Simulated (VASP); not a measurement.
Wanted: the native input for a VASP 6.6.1 run.

| Quantity | Value |
| --- | --- |
| Task | single point |
| Functional | r2SCAN |
| Potentials or basis | VASP PAW PBE potentials, release 64 (Pd, S, Te) |
| Cutoff | 520 eV |
| k mesh | 12 × 12 × 1 |
| Occupations | gaussian, width 0.01 eV |
| Spin | no spin polarisation |
| Dipole correction | yes |
| Further INCAR settings | ALGO = Normal; EDIFF = 1e-06; NBANDS = 18 |

The system is TePdS, a slab with vacuum.

```xyz
3
Lattice="3.7622 0.0000 0.0000 -1.8811 3.2581 0.0000 0.0000 0.0000 30.1799" Properties=species:S:1:pos:R:3 pbc="T T T"
Pd    0.0000    0.0000    9.0874
S     0.0000    2.1721   10.2777
Te    1.8811    1.0860    7.6350
```

These files were run (other wordings do the same):

POSCAR

```
TePdS
1.0
    3.7621815167      0.0000000000      0.0000000000
   -1.8810907584      3.2581447671      0.0000000000
    0.0000000000      0.0000000000     30.1798613056
Pd S Te
1 1 1
Direct
    0.0000000000      0.0000000000      0.3011075238
    0.3333333333      0.6666666667      0.3405469110
    0.6666666667      0.3333333333      0.2529818834
```

INCAR.step1

```
SYSTEM = TePdS
ALGO     = Normal         ! electronic algorithm
DIPOL    = 0.5 0.5 0.298
EDIFF    = 1E-4           ! SCF threshold, eV
ENCUT    = 520            ! plane-wave cutoff, eV
GGA      = PE             ! functional
IDIPOL   = 3            
ISMEAR   = 0              ! smearing method
LASPH    = .True.         ! aspherical terms in the spheres
LCHARG   = .False.        ! write CHGCAR
LDIPOL   = .True.       
LREAL    = .False.        ! projectors in reciprocal space
LWAVE    = .True.         ! write WAVECAR
NBANDS   = 18             ! bands
NELM     = 60             ! most SCF steps
PREC     = Accurate       ! precision mode
SIGMA    = 0.01           ! smearing width, eV
```

INCAR.step2

```
SYSTEM = TePdS
ALGO     = Normal         ! electronic algorithm
DIPOL    = 0.5 0.5 0.298
EDIFF    = 1E-6           ! SCF threshold, eV
ENCUT    = 520            ! plane-wave cutoff, eV
IDIPOL   = 3            
ISIF     = 2              ! what is computed and relaxed
ISMEAR   = 0              ! smearing method
ISTART   = 1            
LASPH    = .True.         ! aspherical terms in the spheres
LCHARG   = .True.         ! write CHGCAR
LDIPOL   = .True.       
LELF     = .True.         ! ELF
LMIXTAU  = .True.       
LREAL    = .False.        ! projectors in reciprocal space
LVACPOTAV= .True.       
LVHAR    = .True.       
LWAVE    = .False.        ! write WAVECAR
METAGGA  = R2SCAN         ! meta-GGA
NBANDS   = 18             ! bands
NELM     = 60             ! most SCF steps
PREC     = Accurate       ! precision mode
SIGMA    = 0.01           ! smearing width, eV
```

KPOINTS

```
k-points
0
Gamma
  12 12 1
  0 0 0
```

Potentials or basis: VASP PAW PBE potentials, release 64 (Pd, S, Te).

The run is started by

```sh
$ cat potpaw_PBE.64/Pd/POTCAR potpaw_PBE.64/S/POTCAR potpaw_PBE.64/Te/POTCAR > POTCAR
$ cp INCAR.step1 INCAR
$ mpirun -np 1 vasp_std > vasp.out
$ cp INCAR.step2 INCAR
$ mpirun -np 1 vasp_std > vasp.out
```

Results of the run:

```yaml
Largest_force: 0.013 eV/Å
Band_gap_on_the_k_mesh: 0.50 eV (least direct gap 1.12 eV)
```

Caveat: the PAW data sets were made with another functional, which shifts forces and pressure a little; spin-orbit coupling is left out, which moves the levels of the heavy elements.

Wall time 9.1 min on 1 thread of Intel(R) Xeon(R) 6975P-C (Granite Rapids), with other jobs on the host, peak memory 0.55 GiB.
